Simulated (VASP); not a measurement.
# MoS2 in VASP: single point with PBEsol+D3(BJ)

Aim: the single point of MoS2 with PBEsol+D3(BJ).

Everything below comes from runs of VASP 6.6.1. Logs are shortened: lines on timing, memory, paths and dates and some standing lists are left out, and cuts for length are marked.

**1. The cell of the first run**

The cell holds a slab with vacuum, 3 atoms: a = 3.117 Å, b = 3.117 Å, c = 25.081 Å, α = 90.00°, β = 90.00°, γ = 120.00°.

**2. Single point, PBEsol+D3(BJ)**

File INCAR:

```
ALGO     = Normal         # electronic algorithm
DIPOL    = 0.5 0.5 0.627
EDIFF    = 1E-6           # SCF threshold, eV
ENCUT    = 400            # plane-wave cutoff, eV
GGA      = PS             # functional
GGA_COMPAT= False        
IDIPOL   = 3            
ISIF     = 2              # what is computed and relaxed
ISMEAR   = 0              # smearing method
IVDW     = 12             # dispersion correction
LASPH    = True           # aspherical terms in the spheres
LCHARG   = False          # write CHGCAR
LDIPOL   = True         
LREAL    = False          # projectors in reciprocal space
LWAVE    = False          # write WAVECAR
NBANDS   = 20             # bands
NELM     = 120            # most SCF steps
NELMDL   = -8           
PREC     = Accurate       # precision mode
SIGMA    = 0.04           # smearing width, eV
```

File KPOINTS:

```
k-points
0
Gamma
  12 12 1
```

File POSCAR:

```
MoS2
1.0
    3.1168845611      0.0000000000      0.0000000000
   -1.5584422806      2.6993012105      0.0000000000
    0.0000000000      0.0000000000     25.0810450377
S Mo
2 1
Direct
    0.3333333333      0.6666666667      0.5630283852
    0.3333333333      0.6666666667      0.6901758253
    0.6666666667      0.3333333333      0.6278671049
```

Potentials or basis: VASP PAW PBE potentials, release 64 (S, Mo_sv).

On the command line:

```
cat potpaw_PBE.64/S/POTCAR potpaw_PBE.64/Mo_sv/POTCAR > POTCAR
mpirun -np 1 vasp_std > vasp.out
```

OUTCAR:

```text
EDIFF = 1E-6
   ENCUT = 400
   GGA = PS
   ISIF = 2
   ISMEAR = 0
   IVDW = 12
   LASPH = True
   LREAL = False
   NELM = 120
   NELMDL = -8
   PREC = Accurate
 IVDW          = 12

 ion  position               nearest neighbor table
   1  0.333  0.667  0.563-   3 2.43   3 2.43   3 2.43
   2  0.333  0.667  0.690-   3 2.38   3 2.38   3 2.38
   3  0.667  0.333  0.628-   2 2.38   2 2.38   2 2.38   1 2.43   1 2.43   1 2.43

  LATTYP: Found a hexagonal cell.
 ALAT       =     3.1168845611
 C/A-ratio  =     8.0468315544

  Lattice vectors:

 A1 = (   3.1168845611,   0.0000000000,   0.0000000000)
 A2 = (  -1.5584422806,   2.6993012105,   0.0000000000)
 A3 = (   0.0000000000,   0.0000000000,  25.0810450377)

Analysis of symmetry for initial positions (statically):
=====================================================================
 Subroutine PRICEL returns:
 Original cell was already a primitive cell.

 Routine SETGRP: Setting up the symmetry group for a
 hexagonal supercell.

 Subroutine GETGRP returns: Found  6 space group operations
 (whereof  6 operations were pure point group operations)
 out of a pool of 24 trial point group operations.

The static configuration has the point symmetry C_3v.

Analysis of symmetry for dynamics (positions and initial velocities):
=====================================================================
 Subroutine PRICEL returns:
 Original cell was already a primitive cell.

 Routine SETGRP: Setting up the symmetry group for a
 hexagonal supercell.

 Subroutine GETGRP returns: Found  6 space group operations
 (whereof  6 operations were pure point group operations)
 out of a pool of 24 trial point group operations.

The dynamic configuration has the point symmetry C_3v.

 Subroutine INISYM returns: Found  6 space group operations
 (whereof  6 operations are pure point group operations),
 and found     1 'primitive' translations

----------------------------------------------------------------------------------------

                                     Primitive cell

  volume of cell :     211.0171

  direct lattice vectors                    reciprocal lattice vectors
     3.116884561  0.000000000  0.000000000     0.320833185  0.185233126  0.000000000
    -1.558442281  2.699301210  0.000000000     0.000000000  0.370466251  0.000000000
     0.000000000  0.000000000 25.081045038     0.000000000  0.000000000  0.039870747

  length of vectors
     3.116884561  3.116884561 25.081045038     0.370466251  0.370466251  0.039870747

  position of ions in fractional coordinates (direct lattice)
     0.333333333  0.666666667  0.563028385
     0.333333333  0.666666667  0.690175825
     0.666666667  0.333333333  0.627867105

  ion indices of the primitive-cell ions
   primitive index   ion index
                 1           1
                 2           2
                 3           3

----------------------------------------------------------------------------------------

 KPOINTS: k-points

Automatic generation of k-mesh.
 Grid dimensions read from file:
 generate k-points for:   12   12    1

 Generating k-lattice:

  Cartesian coordinates                     Fractional coordinates (reciprocal lattice)
     0.026736099  0.015436094  0.000000000     0.083333333  0.000000000  0.000000000
     0.000000000  0.030872188  0.000000000     0.000000000  0.083333333  0.000000000
     0.000000000  0.000000000  0.039870747     0.000000000  0.000000000  1.000000000

  Length of vectors
     0.030872188  0.030872188  0.039870747

  Shift w.r.t. Gamma in fractional coordinates (k-lattice)
     0.000000000  0.000000000  0.000000000

 Subroutine IBZKPT returns following result:
 ===========================================

 Found     19 irreducible k-points:

 Following reciprocal coordinates:
            Coordinates               Weight
  0.000000  0.000000  0.000000      1.000000
  0.083333  0.000000  0.000000      6.000000
  0.166667  0.000000  0.000000      6.000000
  0.250000  0.000000  0.000000      6.000000
  0.333333  0.000000  0.000000      6.000000
  0.416667  0.000000  0.000000      6.000000
[... 11 lines left out ...]
  0.333333  0.250000  0.000000     12.000000
  0.333333  0.333333  0.000000      2.000000
   k-points           NKPTS =     19   k-points in BZ     NKDIM =     19   number of bands    NBANDS=     20
   number of dos      NEDOS =    301   number of ions     NIONS =      3
   total plane-waves  NPLWV =  67200
   dimension x,y,z NGX =    20 NGY =   20 NGZ =  168
   dimension x,y,z NGXF=    40 NGYF=   40 NGZF=  336
   ions per type =               2   1
   NGX,Y,Z   is equivalent  to a cutoff of  10.67, 10.67, 11.14 a.u.
   NGXF,Y,Z  is equivalent  to a cutoff of  21.33, 21.33, 22.27 a.u.
 SYSTEM =  unknown system
   PREC   = accura    normal or accurate (medium, high low for compatibility)
   ISTART =      0    job   : 0-new  1-cont  2-samecut
   ICHARG =      2    charge: 1-file 2-atom 10-const
   ISPIN  =      1    spin polarized calculation?
   LNONCOLLINEAR =      F non collinear calculations
   LSORBIT =      F    spin-orbit coupling
   LASPH  =      T    aspherical Exc in radial PAW
   ENCUT  =  400.0 eV  29.40 Ry    5.42 a.u.   5.08  5.08 40.90*2*pi/ulx,y,z
   NELM   =    120;   NELMIN=  2; NELMDL= -8     # of ELM steps
   EDIFF  = 0.1E-05   stopping-criterion for ELM
   LREAL  =      F    real-space projection
   EDIFFG = 0.1E-04   stopping-criterion for IOM
   NSW    =      0    number of steps for IOM
   IBRION =     -1    ionic relax: 0-MD 1-quasi-New 2-CG
   NFREE  =      0    steps in history (QN), initial steepest desc. (CG)
   ISIF   =      2    stress and relaxation
   ISYM   =      2    0-nonsym 1-usesym 2-fastsym
   POTIM  = 0.5000    time-step for ionic-motion
   TEBEG  =    0.0;   TEEND  =   0.0 temperature during run
   PSTRESS=    0.0 pullay stress
   NELECT =      26.0000    total number of electrons
   NUPDOWN=      -1.0000    fix difference up-down
   EMIN   =  10.00;   EMAX   =-10.00  energy-range for DOS
   EFERMI =   0.00;   METHOD = LEGACY
   ISMEAR =     0;   SIGMA  =   0.04  broadening in eV -4-tet -1-fermi 0-gaus
   EFERMI_NEDOS =   21; number of points for ismear=-14 and -15
   IALGO  =     38    algorithm
   IMIX   =      4    mixing-type and parameters
     AMIX     =   0.40;   BMIX     =  1.00
     AMIX_MAG =   1.60;   BMIX_MAG =  1.00
  volume/ion in A,a.u.               =      70.34       474.67
  Fermi-wavevector in a.u.,A,eV,Ry     =   0.814629  1.539426  9.029111  0.663621
  Thomas-Fermi vector in A             =   1.924571
   LORBIT       =      0    0 simple, 1 ext, 2 COOP (PROOUT), +10 PAW based schemes
   GGA     = PS    functional components
   LHFCALC =     F    Hartree Fock is set to
   AEXX    =    0.0000 exact exchange contribution
   IVDW    =    12    specifies the selected vdW correction
   LEPSILON=     F    determine dielectric tensor
   LRPA    =     F    only Hartree local field effects (RPA)
 non-spin polarized calculation
 Gauss-broadening in eV      SIGMA  =   0.04
  energy-cutoff  :      400.00
  volume of cell :      211.02
 maximum number of plane-waves:      3867
   NGX = 11   NGY = 11   NGZ = 81

 dipolmoment           0.000000      0.000000     -0.001992 electrons x Angstroem

 number of electron      26.0000004 magnetization

 dipolmoment           0.000000      0.000000      0.001985 electrons x Angstroem

 Free energy of the ion-electron system (eV)
  ---------------------------------------------------
  ext. energy  EPLUGINS =         0.00000000
  ---------------------------------------------------
  free energy    TOTEN  =       -23.38777840 eV

  energy without entropy =      -23.38777840  energy(sigma->0) =      -23.38777840

 E-fermi :  -2.3377     XC(G=0):  -3.1489

 val. band max:       -2.6550668716   @ k =   0.3333   0.3333   0.0000
 cond. band min:      -0.8650541950   @ k =   0.1667   0.1667   0.0000
 fundamental gap:      1.7900126766
 Fermi energy:        -2.3377451233

 k-point     1 :       0.0000    0.0000    0.0000
  band No.  band energies     occupation
      1     -63.3717      2.00000
      2     -37.5937      2.00000
      3     -37.2934      2.00000
      4     -37.2934      2.00000
      5     -16.8916      2.00000
      6     -15.6347      2.00000
[... 12 lines left out ...]
     19       2.9213      0.00000
     20       3.3575      0.00000

 k-point     2 :       0.0833    0.0000    0.0000
  band No.  band energies     occupation
      1     -63.3684      2.00000
      2     -37.5876      2.00000
      3     -37.3250      2.00000
      4     -37.3006      2.00000
      5     -16.7796      2.00000
      6     -15.5841      2.00000
[... 12 lines left out ...]
     19       3.0653      0.00000
     20       3.5178      0.00000

 k-point     3 :       0.1667    0.0000    0.0000
  band No.  band energies     occupation
      1     -63.3594      2.00000
      2     -37.5706      2.00000
      3     -37.4107      2.00000
      4     -37.3201      2.00000
      5     -16.4599      2.00000
      6     -15.4400      2.00000
[... 12 lines left out ...]
     19       3.4823      0.00000
     20       3.9484      0.00000

 k-point     4 :       0.2500    0.0000    0.0000
  band No.  band energies     occupation
      1     -63.3470      2.00000
      2     -37.5476      2.00000
      3     -37.5258      2.00000
      4     -37.3465      2.00000
      5     -15.9828      2.00000
      6     -15.2258      2.00000
[... 12 lines left out ...]
     19       4.1292      0.00000
     20       4.6314      0.00000

 k-point     5 :       0.3333    0.0000    0.0000
  band No.  band energies     occupation
      1     -63.3346      2.00000
      2     -37.6395      2.00000
      3     -37.5241      2.00000
      4     -37.3729      2.00000
      5     -15.4407      2.00000
      6     -14.9853      2.00000
[... 12 lines left out ...]
     19       4.8153      0.00000
     20       5.2229      0.00000

 k-point     6 :       0.4167    0.0000    0.0000
  band No.  band energies     occupation
      1     -63.3255      2.00000
      2     -37.7211      2.00000
      3     -37.5070      2.00000
      4     -37.3922      2.00000
      5     -14.9887      2.00000
      6     -14.7788      2.00000
[... 12 lines left out ...]
     19       5.0426      0.00000
     20       5.2869      0.00000

 k-point     7 :       0.5000    0.0000    0.0000
  band No.  band energies     occupation
      1     -63.3222      2.00000
      2     -37.7509      2.00000
      3     -37.5007      2.00000
      4     -37.3992      2.00000
      5     -14.8207      2.00000
      6     -14.6803      2.00000
[... 12 lines left out ...]
     19       5.1459      0.00000
     20       5.5757      0.00000
[... 162 lines left out ...]
 k-point    15 :       0.3333    0.1667    0.0000
  band No.  band energies     occupation
      1     -63.3222      2.00000
      2     -37.6938      2.00000
      3     -37.5007      2.00000
      4     -37.4592      2.00000
      5     -14.8370      2.00000
      6     -14.6743      2.00000
[... 12 lines left out ...]
     19       5.9598      0.00000
     20       6.0799      0.00000

 k-point    16 :       0.4167    0.1667    0.0000
  band No.  band energies     occupation
      1     -63.3193      2.00000
      2     -37.7135      2.00000
      3     -37.4952      2.00000
      4     -37.4716      2.00000
      5     -14.7020      2.00000
      6     -14.5696      2.00000
[... 12 lines left out ...]
     19       6.4344      0.00000
     20       6.5991      0.00000

 k-point    17 :       0.2500    0.2500    0.0000
  band No.  band energies     occupation
      1     -63.3222      2.00000
      2     -37.6667      2.00000
      3     -37.5008      2.00000
      4     -37.4874      2.00000
      5     -14.8433      2.00000
      6     -14.6712      2.00000
[... 12 lines left out ...]
     19       5.7728      0.00000
     20       6.0767      0.00000

 k-point    18 :       0.3333    0.2500    0.0000
  band No.  band energies     occupation
      1     -63.3176      2.00000
      2     -37.6720      2.00000
      3     -37.5333      2.00000
      4     -37.4922      2.00000
      5     -14.6356      2.00000
      6     -14.5001      2.00000
[... 12 lines left out ...]
     19       5.5937      0.00000
     20       6.6832      0.00000

 k-point    19 :       0.3333    0.3333    0.0000
  band No.  band energies     occupation
      1     -63.3160      2.00000
      2     -37.6361      2.00000
      3     -37.5885      2.00000
      4     -37.4890      2.00000
      5     -14.5708      2.00000
      6     -14.4213      2.00000
[... 12 lines left out ...]
     19       4.8379      0.00000
     20       6.9777      0.00000

------------------------ aborting loop because EDIFF is reached ----------------------------------------

 vacuum level on the upper side and lower side of the slab       (xc-potential included)         0.013        -0.029

 Edisp (eV)   -0.74667

 E8    (eV) :    -0.4896

  FORCE on cell =-STRESS in cart. coord.  units (eV):
  Direction    XX          YY          ZZ          XY          YZ          ZX
  --------------------------------------------------------------------------------------
  -------------------------------------------------------------------------------------
  Total      -0.68702    -0.68702    -1.91503     0.00000     0.00000     0.00000
  in kB      -5.21633    -5.21633   -14.54012     0.00000     0.00000     0.00000
  external pressure =       -8.32 kB  Pullay stress =        0.00 kB

 VOLUME and BASIS-vectors are now :
 -----------------------------------------------------------------------------
  energy-cutoff  :      400.00
  volume of cell :      211.02
      direct lattice vectors                 reciprocal lattice vectors
     3.116884561  0.000000000  0.000000000     0.320833185  0.185233126  0.000000000
    -1.558442281  2.699301210  0.000000000     0.000000000  0.370466251  0.000000000
     0.000000000  0.000000000 25.081045038     0.000000000  0.000000000  0.039870747

 POSITION                                       TOTAL-FORCE (eV/Angst)
 -----------------------------------------------------------------------------------
     -0.00000      1.79953     14.12134         0.000000      0.000000      1.027880
     -0.00000      1.79953     17.31033         0.000000     -0.000000     -0.082167
      1.55844      0.89977     15.74756        -0.000000     -0.000000     -0.945713
 -----------------------------------------------------------------------------------
    total drift:                               -0.000001      0.000000     -0.000001

  FREE ENERGIE OF THE ION-ELECTRON SYSTEM (eV)
  ---------------------------------------------------
  free  energy   TOTEN  =       -24.1344490029 eV

  energy  without entropy=      -24.1344490029  energy(sigma->0) =      -24.13444900

 vacuum level on the upper side and lower side of the slab         3.220         3.177
```

It took 81 s on 1 thread of Intel Xeon 8259CL, shared host; peak memory 0.24 GiB.

What came out:

```yaml
Free_energy: -24.1344 eV
Largest_force: 1.028 eV/Å
Band_gap_on_the_k_mesh: 1.79 eV (least direct gap 1.95 eV)
Dispersion_energy_per_atom: -0.249 eV
```

Forces in eV/Å, atoms in the order of the input:
```
S    0.000  0.000  1.028
S    0.000  0.000 -0.082
Mo   0.000  0.000 -0.946
```

Levels at points of the mesh, in eV from the valence-band top:
```tsv
k point	band 9	band 10	band 11	band 12	band 13	band 14	band 15	band 16	band 17	band 18
(0.00, 0.00, 0.00)	-2.46	-2.06	-1.29	-1.29	-0.29	2.87	2.87	3.15	3.15	5.43
(0.50, 0.00, 0.00)	-4.18	-3.09	-2.10	-0.76	-0.71	2.50	2.92	3.87	4.37	6.21
```

Caveat: the PAW data sets were made with another functional, which shifts forces and pressure a little.
